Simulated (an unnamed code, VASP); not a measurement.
Two plane-wave programs on Li3SiN2

```
Li Si N
1.0
     4.24225    0.00000    0.00000
     0.00000    4.24225    0.00000
     0.00000    0.00000    3.55496
Li Si N
3 1 2
Direct
  0.50000 0.50000 0.50000
  0.00000 0.50000 0.50000
  0.50000 0.00000 0.50000
  0.00000 0.00000 0.00000
  0.00000 0.00000 0.50000
  0.50000 0.50000 0.00000
```

Alike in both runs: task single point; functional PBE; k mesh 4 × 4 × 6; occupations gaussian, width 0.1 eV; collinear spin.

|  | VASP | unnamed code |
| --- | --- | --- |
| version | VASP 6.6.1 | unnamed code |
| potentials or method | VASP PAW PBE potentials, release 64 (Li_sv, Si, N) | scalar-relativistic, plane waves, PAW |
| plane-wave cutoff (eV) | 520 | 420 |
| valence electrons in the cell | 23 | 23 |

```csv
,VASP,unnamed code,unnamed code less VASP
gap on the k mesh at the Fermi level (eV),none,none,-
net moment per atom (μB),0.01,0.00,-0.010
```

A gap of «none» marks a metal or a gap that the smearing closes. With one functional, cell and mesh, what is left measures potentials, basis and numerics. The unnamed code's warnings: seeded moment not kept.

The k mesh is coarse, so the values compare programs but aren't converged. Noted on VASP's run: the cutoff is under 1.25 times that of the potentials, so the pressure is a little rough.

Cost of the runs:

- unnamed code: 9.6 s of wall time on 1 thread of an Arm Neoverse V1, started by `dft run input.yaml --threads 1 --pin off --max-ram 2560MiB --backend cpu --events-out ev --progress --plain --runs-dir out`.

Each run was timed once on a shared host, so it is rough. A time includes anything else that the run computed. The unnamed code was a development build.
